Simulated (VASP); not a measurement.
A run of VASP 6.6.1 is set up as follows.

INCAR

```
SYSTEM = MgO
PREC = Accurate
ENCUT = 520
EDIFF = 1E-6
ISMEAR = 0
SIGMA = 0.1
LREAL = .False.
LASPH = .True.
NELM = 120
ALGO = Normal
ISIF = 2
LWAVE = .False.
LCHARG = .False.
LDIPOL = .True.
IDIPOL = 3
DIPOL = 0.5 0.5 0.500
GGA = PE
IVDW = 12
NBANDS = 11
GGA_COMPAT = .False.
NELMDL = -8
```

Contents of KPOINTS:

```
regular mesh
0
Gamma
  6 6 1
  0 0 0
```

Contents of POSCAR:

```
MgO
1.0
    3.5129064889      0.0000000000      0.0000000000
   -1.7564532445      3.0422662605      0.0000000000
    0.0000000000      0.0000000000     28.0000000000
Mg O
1 1
Direct
    0.3333333333      0.6666666667      0.5073928571
    0.6666666667      0.3333333333      0.4926071429
```

Potentials or basis: VASP PAW PBE potentials, release 64 (Mg, O).

Launch:

```bash
$ cat potpaw_PBE.64/Mg/POTCAR potpaw_PBE.64/O/POTCAR > POTCAR
$ mpirun -np 1 vasp_std > vasp.out
```

Task: Predict the largest force.

Result: 2.154 eV/Å.

Task: Predict the dispersion energy per atom.

Result: -0.070 eV.

Task: Predict the band gap on the k mesh.

Result: 2.09 eV (least direct gap 2.32 eV).

Forces in eV/Å, atoms in the order of the input:
```
Mg   0.000  0.000 -2.154
O    0.000  0.000  2.154
```

The PBE+D3(BJ) single point behind this (2 atoms in its input) took 41 s of wall time on one MPI rank of Intel Xeon 8481C. The host was shared with other jobs.
